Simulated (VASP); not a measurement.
Input of a VASP 6.6.1 run:

Contents of INCAR:

```
PREC = Accurate
ENCUT = 520
EDIFF = 1E-6
ISMEAR = 0
SIGMA = 0.04
LREAL = F
LASPH = T
NELM = 120
ALGO = Normal
ISIF = 2
LWAVE = F
LCHARG = F
LDIPOL = T
IDIPOL = 3
DIPOL = 0.5 0.5 0.639
GGA = RE
IVDW = 12
NBANDS = 16
GGA_COMPAT = F
NELMDL = -8
```

The input KPOINTS:

```
Automatic mesh
0
Gamma
  12 12 1
```

File POSCAR:

```
GaN
1.0
    3.2588584372      0.0000000000      0.0000000000
   -1.6294292186      2.8222541939      0.0000000000
    0.0000000000      0.0000000000     21.3200000000
Ga N
1 1
Direct
    0.3333333333      0.6666666667      0.6372677850
    0.0000000000      0.0000000000      0.6401268004
```

Potentials or basis: VASP PAW PBE potentials, release 64 (Ga_d, N).

Run with:

```sh
$ cat potpaw_PBE.64/Ga_d/POTCAR potpaw_PBE.64/N/POTCAR > POTCAR
$ mpirun -np 1 vasp_std > vasp.out
```

Task: What does it give for the band gap on the k mesh?

Result: 1.94 eV (least direct gap 2.33 eV).

Task: Estimate the dispersion energy per atom.

Result: -0.174 eV.

Task: Predict the largest force.

Result: 0.215 eV/Å.

Forces in eV/Å, atoms in the order of the input:
```
Ga   0.000  0.000  0.215
N    0.000  0.000 -0.215
```

Caveat: the PAW data sets were made with another functional, which shifts forces and pressure a little.

Cost: the revPBE+D3(BJ) single point behind this (2 atoms in its input) took 35 s (wall time) on one MPI rank of Intel Xeon 6975P-C (Granite Rapids). The host was shared with other jobs.
